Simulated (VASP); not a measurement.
Write the native input for VASP 6.6.1 that does the following.

* Task: single point
* Functional: PBE
* Potentials or basis: VASP PAW PBE potentials, release 64 (Ge_d, Cl)
* Cutoff: 520 eV
* k mesh: 7 × 5 × 1
* Occupations: gaussian, width 0.1 eV
* Spin: no spin polarisation
* Dipole correction: yes
* Further INCAR settings: ALGO = Normal; EDIFF = 1e-06; NBANDS = 54

The structure of Ge6Cl lies in POSCAR:

```
Ge6Cl
1.0
    4.0740542216      0.0000000000      0.0000000000
    0.0000000000      5.7615827340      0.0000000000
    0.0000000000      0.0000000000     19.5242196567
Ge Cl
6 1
Direct
    0.5000000000      0.0000000000      0.2048737450
    0.0000000000      0.2500000000      0.2048737450
    0.0000000000      0.5005156580      0.3087424243
    0.5000000000      0.7494843420      0.3087424243
    0.5000000000      0.0069199668      0.4109879830
    0.0000000000      0.2430800332      0.4109879830
    0.5000000000      0.3402533001      0.5124568741
```

One way to write it, as run:

INCAR

```
SYSTEM = Ge6Cl
PREC     = Accurate       ! precision mode
ENCUT    = 520            ! plane-wave cutoff, eV
EDIFF    = 1E-6           ! SCF threshold, eV
ISMEAR   = 0              ! smearing method
SIGMA    = 0.1            ! smearing width, eV
LREAL    = .False.        ! projectors in reciprocal space
LASPH    = .True.         ! aspherical terms in the spheres
NELM     = 60             ! most SCF steps
ALGO     = Normal         ! electronic algorithm
ISIF     = 2              ! what is computed and relaxed
LWAVE    = .False.        ! write WAVECAR
LCHARG   = .True.         ! write CHGCAR
LDIPOL   = .True.       
IDIPOL   = 3            
DIPOL    = 0.5 0.5 0.337
GGA      = PE             ! functional
LELF     = .True.         ! ELF
LVHAR    = .True.       
LVACPOTAV= .True.       
NBANDS   = 54             ! bands
```

KPOINTS

```
Automatic mesh
0
Gamma
  7 5 1
  0 0 0
```

Potentials or basis: VASP PAW PBE potentials, release 64 (Ge_d, Cl).

Command:

```console
$ cat potpaw_PBE.64/Ge_d/POTCAR potpaw_PBE.64/Cl/POTCAR > POTCAR
$ mpirun -np 1 vasp_std > vasp.out
```

It gave:

```yaml
Largest_force: 0.380 eV/Å
Band_gap_on_the_k_mesh: zero (an odd number of electrons rules out a gap without spin polarisation)
```

Caveat: an odd number of electrons without spin polarisation forces a metal; a magnetic or distorted state may lie lower.

It took 25 min on 1 thread of AMD EPYC 7R43 64-Core Processor (Zen 3), on a shared host, peak memory 0.57 GiB.
